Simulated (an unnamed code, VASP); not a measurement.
# Two plane-wave programs on B2SbAs

```
As B Sb
1.0
     3.54706    0.00000    0.00000
     0.00000    3.54706    0.00000
     0.00000    0.00000    5.03423
As B Sb
1 2 1
Direct
  0.00000 0.00000 0.00000
  0.00000 0.50000 0.76989
  0.50000 0.00000 0.23011
  0.50000 0.50000 0.50000
```

Alike in both runs: task single point; functional r2SCAN; k mesh 8 × 8 × 6; no spin polarisation.

```csv
,VASP,unnamed code
version,VASP 6.6.1,unnamed code
potentials or method,"VASP PAW PBE potentials, release 64 (As, B, Sb)","plane waves, PAW"
plane-wave cutoff (eV),520,500
occupations,"gaussian, width 0.01 eV",fixed
valence electrons in the cell,16,36
```

```csv
,VASP,unnamed code,unnamed code less VASP
gap on the k mesh at the Fermi level (eV),0.95,0.95,-0.001
pressure (GPa),0.4,0.0,-0.39
rms of the force components (eV/Å),0.023,0.001,-0.0213
```

VASP's potentials were made for PBE, not for r2SCAN. VASP's potentials hold 16 valence electrons a cell and the unnamed code's 36, so a difference there can come from the potentials and not from the codes.

Spin-orbit coupling is off throughout.

Run times:

- unnamed code: 14 s of wall time on 2 threads of an Arm Neoverse V1, started by `dft run input.yaml --threads 2 --pin off --max-ram 2764MiB --backend cpu --events-out ev --progress --plain --runs-dir out`.

Each time is that of a single run on a host shared with other jobs, which can slow it. A time includes anything else that the run computed. The unnamed code was a development build. These times show the scale of the cost.
